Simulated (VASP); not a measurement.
# Li (Fm-3m) in VASP: relaxation of cell and atoms with PBEsol

Aim: the relaxation of cell and atoms of Li with PBEsol.

All numbers are computed with VASP 6.6.1; they aren't measurements. Logs are shortened: lines on timing, memory, paths and dates and some standing lists are left out, and cuts for length are marked.

## (1) The cell of the first run

The structure is cubic, space group Fm-3m (No. 225). Conventional cell: a = 4.404 Å, b = 4.404 Å, c = 4.404 Å, α = 90.00°, β = 90.00°, γ = 90.00°. Li (site symmetry m-3m) has 12 Li at 3.11 Å within 4.1 Å.

This isn't the form of Li at room conditions, which is bcc.

## (2) Relaxation of cell and atoms, PBEsol

The input, INCAR:

```
ALGO     = Normal         # electronic algorithm
EDIFF    = 1E-7           # SCF threshold, eV
EDIFFG   = -0.002         # ionic threshold
ENCUT    = 750            # plane-wave cutoff, eV
GGA      = PS             # functional
GGA_COMPAT= False        
IBRION   = 2              # ionic algorithm
ISIF     = 3              # what is computed and relaxed
ISMEAR   = -1             # smearing method
LASPH    = True           # aspherical terms in the spheres
LCHARG   = False          # write CHGCAR
LREAL    = False          # projectors in reciprocal space
LWAVE    = False          # write WAVECAR
NELM     = 120            # most SCF steps
NELMIN   = 4            
NSW      = 100            # ionic steps
PREC     = Accurate       # precision mode
SIGMA    = 0.1            # smearing width, eV
```

The input, KPOINTS:

```
k-points
0
Gamma
  14 14 14
```

The input, POSCAR:

```
Li
1.0
    0.0000000000      2.2020000000      2.2020000000
    2.2020000000      0.0000000000      2.2020000000
    2.2020000000      2.2020000000      0.0000000000
Li
1
Direct
    0.0000000000      0.0000000000      0.0000000000
```

Potentials or basis: VASP PAW PBE potentials, release 64 (Li_sv).

On the command line:

```sh
> cat potpaw_PBE.64/Li_sv/POTCAR > POTCAR
> mpirun -np 1 vasp_std > vasp.out
```

OUTCAR:

```text
EDIFF = 1E-7
   EDIFFG = -0.002
   ENCUT = 750
   GGA = PS
   IBRION = 2
   ISIF = 3
   ISMEAR = -1
   LASPH = True
   LREAL = False
   NELM = 120
   NELMIN = 4
   NSW = 100
   PREC = Accurate

 ion  position               nearest neighbor table
   1  0.000  0.000  0.000-

  LATTYP: Found a face centered cubic cell.
 ALAT       =     4.4040000000

  Lattice vectors:

 A1 = (   0.0000000000,   2.2020000000,   2.2020000000)
 A2 = (   2.2020000000,   0.0000000000,   2.2020000000)
 A3 = (   2.2020000000,   2.2020000000,   0.0000000000)

Analysis of symmetry for initial positions (statically):
=====================================================================
 Subroutine PRICEL returns:
 Original cell was already a primitive cell.

 Routine SETGRP: Setting up the symmetry group for a
 face centered cubic supercell.

 Subroutine GETGRP returns: Found 48 space group operations
 (whereof 48 operations were pure point group operations)
 out of a pool of 48 trial point group operations.

The static configuration has the point symmetry O_h .

Analysis of symmetry for dynamics (positions and initial velocities):
=====================================================================
 Subroutine PRICEL returns:
 Original cell was already a primitive cell.

 Routine SETGRP: Setting up the symmetry group for a
 face centered cubic supercell.

 Subroutine GETGRP returns: Found 48 space group operations
 (whereof 48 operations were pure point group operations)
 out of a pool of 48 trial point group operations.

The dynamic configuration has the point symmetry O_h .

 Subroutine INISYM returns: Found 48 space group operations
 (whereof 48 operations are pure point group operations),
 and found     1 'primitive' translations

----------------------------------------------------------------------------------------

                                     Primitive cell

  volume of cell :      21.3541

  direct lattice vectors                    reciprocal lattice vectors
     0.000000000  2.202000000  2.202000000    -0.227066303  0.227066303  0.227066303
     2.202000000  0.000000000  2.202000000     0.227066303 -0.227066303  0.227066303
     2.202000000  2.202000000  0.000000000     0.227066303  0.227066303 -0.227066303

  length of vectors
     3.114098264  3.114098264  3.114098264     0.393290374  0.393290374  0.393290374

  position of ions in fractional coordinates (direct lattice)
     0.000000000  0.000000000  0.000000000

  ion indices of the primitive-cell ions
   primitive index   ion index
                 1           1

----------------------------------------------------------------------------------------

 KPOINTS: k-points

Automatic generation of k-mesh.
 Grid dimensions read from file:
 generate k-points for:   14   14   14

 Generating k-lattice:

  Cartesian coordinates                     Fractional coordinates (reciprocal lattice)
    -0.016219022  0.016219022  0.016219022     0.071428571  0.000000000  0.000000000
     0.016219022 -0.016219022  0.016219022     0.000000000  0.071428571  0.000000000
     0.016219022  0.016219022 -0.016219022     0.000000000  0.000000000  0.071428571

  Length of vectors
     0.028092170  0.028092170  0.028092170

  Shift w.r.t. Gamma in fractional coordinates (k-lattice)
     0.000000000  0.000000000  0.000000000

 Subroutine IBZKPT returns following result:
 ===========================================

 Found    104 irreducible k-points:

 Following reciprocal coordinates:
            Coordinates               Weight
  0.000000  0.000000  0.000000      1.000000
  0.071429  0.000000  0.000000      8.000000
  0.142857  0.000000  0.000000      8.000000
  0.214286  0.000000  0.000000      8.000000
  0.285714  0.000000  0.000000      8.000000
  0.357143  0.000000  0.000000      8.000000
[... 16 lines left out ...]
  0.214286  0.142857  0.000000     24.000000
  0.285714  0.142857  0.000000     24.000000
 [... further k-points ...]
   k-points           NKPTS =    104   k-points in BZ     NKDIM =    104   number of bands    NBANDS=      5
   number of dos      NEDOS =    301   number of ions     NIONS =      1
   total plane-waves  NPLWV =  21952
   dimension x,y,z NGX =    28 NGY =   28 NGZ =   28
   dimension x,y,z NGXF=    56 NGYF=   56 NGZF=   56
   ions per type =               1
   NGX,Y,Z   is equivalent  to a cutoff of  14.95, 14.95, 14.95 a.u.
   NGXF,Y,Z  is equivalent  to a cutoff of  29.90, 29.90, 29.90 a.u.
 SYSTEM =  unknown system
   PREC   = accura    normal or accurate (medium, high low for compatibility)
   ISTART =      0    job   : 0-new  1-cont  2-samecut
   ICHARG =      2    charge: 1-file 2-atom 10-const
   ISPIN  =      1    spin polarized calculation?
   LNONCOLLINEAR =      F non collinear calculations
   LSORBIT =      F    spin-orbit coupling
   LASPH  =      T    aspherical Exc in radial PAW
   ENCUT  =  750.0 eV  55.12 Ry    7.42 a.u.   6.95  6.95  6.95*2*pi/ulx,y,z
   NELM   =    120;   NELMIN=  4; NELMDL= -5     # of ELM steps
   EDIFF  = 0.1E-06   stopping-criterion for ELM
   LREAL  =      F    real-space projection
   EDIFFG = -.2E-02   stopping-criterion for IOM
   NSW    =    100    number of steps for IOM
   IBRION =      2    ionic relax: 0-MD 1-quasi-New 2-CG
   NFREE  =      1    steps in history (QN), initial steepest desc. (CG)
   ISIF   =      3    stress and relaxation
   ISYM   =      2    0-nonsym 1-usesym 2-fastsym
   POTIM  = 0.5000    time-step for ionic-motion
   TEBEG  =    0.0;   TEEND  =   0.0 temperature during run
   PSTRESS=    0.0 pullay stress
   NELECT =       3.0000    total number of electrons
   NUPDOWN=      -1.0000    fix difference up-down
   EMIN   =  10.00;   EMAX   =-10.00  energy-range for DOS
   EFERMI =   0.00;   METHOD = LEGACY
   ISMEAR =    -1;   SIGMA  =   0.10  broadening in eV -4-tet -1-fermi 0-gaus
   EFERMI_NEDOS =   21; number of points for ismear=-14 and -15
   IALGO  =     38    algorithm
   IMIX   =      4    mixing-type and parameters
     AMIX     =   0.40;   BMIX     =  1.00
     AMIX_MAG =   1.60;   BMIX_MAG =  1.00
  volume/ion in A,a.u.               =      21.35       144.10
  Fermi-wavevector in a.u.,A,eV,Ry     =   0.851049  1.608250  9.854489  0.724285
  Thomas-Fermi vector in A             =   1.967122
   LORBIT       =      0    0 simple, 1 ext, 2 COOP (PROOUT), +10 PAW based schemes
   GGA     = PS    functional components
   LHFCALC =     F    Hartree Fock is set to
   AEXX    =    0.0000 exact exchange contribution
   IVDW    =     0    specifies the selected vdW correction
   LEPSILON=     F    determine dielectric tensor
   LRPA    =     F    only Hartree local field effects (RPA)
 conjugate gradient relaxation of ions
 non-spin polarized calculation
  energy-cutoff  :      750.00
  volume of cell :       21.35
 maximum number of plane-waves:      1012
   NGX = 13   NGY = 13   NGZ = 13

--------------------------------------- Ionic step        1  -------------------------------------------

 number of electron       2.9999998 magnetization

 Free energy of the ion-electron system (eV)
  ---------------------------------------------------
  ext. energy  EPLUGINS =         0.00000000
  ---------------------------------------------------
  free energy    TOTEN  =        -1.97540461 eV

  energy without entropy =       -1.96074570  energy(sigma->0) =       -1.96807515

------------------------ aborting loop because EDIFF is reached ----------------------------------------

  FORCE on cell =-STRESS in cart. coord.  units (eV):
  Direction    XX          YY          ZZ          XY          YZ          ZX
  --------------------------------------------------------------------------------------
  -------------------------------------------------------------------------------------
  Total       -0.1071289     -0.1071289     -0.1071289      0.0000000      0.0000000     -0.0000000
  in kB       -8.0377655     -8.0377655     -8.0377655      0.0000000      0.0000000     -0.0000000
  external PRESSURE =      -8.0377655 kB  Pullay stress =       0.0000000 kB
[... 55 lines left out ...]
  energy  without entropy=       -1.9623038495  energy(sigma->0) =       -1.96958422

--------------------------------------- Ionic step        3  -------------------------------------------

 number of electron       2.9999999 magnetization

 Free energy of the ion-electron system (eV)
  ---------------------------------------------------
  ext. energy  EPLUGINS =         0.00000000
  ---------------------------------------------------
  free energy    TOTEN  =        -1.97876252 eV

  energy without entropy =       -1.96449783  energy(sigma->0) =       -1.97163018

 E-fermi :   0.6324     XC(G=0):  -7.0436

 val. band max:        0.5388844574   @ k =   0.5000   0.2143   0.0714
 cond. band min:       0.6334834839   @ k =   0.5000   0.0000   0.0000
 fundamental gap:      0.0945990265
 Fermi energy:         0.6324296453

 k-point     1 :       0.0000    0.0000    0.0000
  band No.  band energies     occupation
      1     -45.2297      2.00000
      2      -2.9255      2.00000
      3      15.1365      0.00000
      4      15.1365      0.00000
      5      15.1365      0.00000

 k-point     2 :       0.0714    0.0000    0.0000
  band No.  band energies     occupation
      1     -45.2287      2.00000
      2      -2.8337      2.00000
      3      14.1266      0.00000
      4      14.9254      0.00000
      5      14.9254      0.00000
[... 169 lines left out ...]
 k-point    24 :       0.2857    0.1429    0.0000
  band No.  band energies     occupation
      1     -45.2179      2.00000
      2      -1.5740      2.00000
      3       9.2320      0.00000
      4      11.8786      0.00000
      5      14.0966      0.00000

 [... further k-points ...]

------------------------ aborting loop because EDIFF is reached ----------------------------------------

  FORCE on cell =-STRESS in cart. coord.  units (eV):
  Direction    XX          YY          ZZ          XY          YZ          ZX
  --------------------------------------------------------------------------------------
  -------------------------------------------------------------------------------------
  Total        0.0010566      0.0010566      0.0010566      0.0000000      0.0000000      0.0000000
  in kB        0.0844027      0.0844027      0.0844027      0.0000000      0.0000000      0.0000000
  external PRESSURE =       0.0844027 kB  Pullay stress =       0.0000000 kB
[... 16 lines left out ...]
  FREE ENERGIE OF THE ION-ELECTRON SYSTEM (eV)
  ---------------------------------------------------
  free  energy   TOTEN  =        -1.9787625228 eV

  energy  without entropy=       -1.9644978304  energy(sigma->0) =       -1.97163018

 reached required accuracy - stopping structural energy minimisation
```

Run time: 30 s. Hardware: 1 thread of Intel Xeon 8259CL, shared host; peak memory 0.15 GiB.

What came out:

```
Free energy                           : -1.9788 eV
Relaxed volume                        : 20.06 Å³/atom
Relaxed cell                          : a = 3.050 Å, b = 3.050 Å, c = 3.050 Å, α = 60.00°, β = 60.00°, γ = 60.00°
Space group after relaxing (to 0.1 Å) : Fm-3m (No. 225)
Energy gained by relaxing             : 3.4 meV/atom
Ionic steps                           : 3
Pressure after relaxing               : 0.0 GPa
Band gap on the k mesh                : zero (an odd number of electrons rules out a gap without spin polarisation)
```

Step by step:
```
step  energy change (eV)  largest force (eV/Å)  pressure (GPa)  volume (Å³)
   1              0.0000                0.0000           -0.80        21.35
   2             -0.0015                0.0000           -0.62        21.02
   3             -0.0034                0.0000            0.01        20.06
```

Final structure:
```cif
data_structure
_symmetry_space_group_name_H-M 'P 1'
_symmetry_Int_Tables_number 1
_cell_length_a 3.0497
_cell_length_b 3.0497
_cell_length_c 3.0497
_cell_angle_alpha 60.000
_cell_angle_beta 60.000
_cell_angle_gamma 60.000
_cell_volume 20.06
loop_
_atom_site_label
_atom_site_type_symbol
_atom_site_fract_x
_atom_site_fract_y
_atom_site_fract_z
_atom_site_occupancy
Li1 Li 0.00000 0.00000 0.00000 1
```

Levels at points of the mesh, in eV from the Fermi level:
```
           k point  band 1  band 2  band 3  band 4  band 5
(0.00, 0.00, 0.00)  -45.86   -3.56   14.50   14.50   14.50
(0.50, 0.00, 0.00)  -45.84    0.00    2.98   12.76   12.76
(0.50, 0.50, 0.00)  -45.84    1.56    4.76    8.52    8.52
```

Caveat: the PAW data sets were made with another functional, which shifts forces and pressure a little.

The gap in the log of VASP goes by the Fermi energy; the results here count the filled bands.